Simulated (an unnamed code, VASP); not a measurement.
**Two plane-wave programs on Zr2C3**

```
Zr C
1.0
     3.42160    0.00000    0.00000
    -1.71080    2.96319    0.00000
     0.00000    0.00000    5.32346
Zr C
2 3
Direct
  0.33333 0.66667 0.24500
  0.66667 0.33333 0.75500
  0.00000 0.00000 0.00000
  0.33333 0.66667 0.64500
  0.66667 0.33333 0.35500
```

Alike in both runs: task relaxation of cell and atoms; functional PBE; k mesh 6 × 6 × 4; occupations gaussian, width 0.1 eV; no spin polarisation.

|  | VASP | unnamed code |
| --- | --- | --- |
| version | VASP 6.6.1 | unnamed code |
| potentials or method | VASP PAW PBE potentials, release 64 (Zr_sv, C) | scalar-relativistic, plane waves, PAW |
| plane-wave cutoff (eV) | 600 | 420 |
| valence electrons in the cell | 36 | 36 |

```csv
,VASP,unnamed code,unnamed code less VASP
"gap on the k mesh at the Fermi level, each at its own relaxed structure (eV)",none,none,-
relaxed volume (Å³/atom),11.63,11.62,-0.009
relaxed length of the cell vector where the two differ most in proportion (Å),6.745,6.756,+0.0103
```

A gap of «none» marks a metal or a gap that the smearing closes.

Cost of the runs:

- unnamed code: 17 s of wall time on 1 thread of an Intel Xeon 6975P-C (Granite Rapids), started by `dft run input.yaml --threads 1 --pin off --max-ram 2560MiB --backend cpu --events-out ev --progress --plain --runs-dir out`.

Each time is that of a single run on a host shared with other jobs, which can slow it. The unnamed code's time covers its whole relaxation, of 16 steps. The unnamed code was a development build. These times show the scale of the cost.
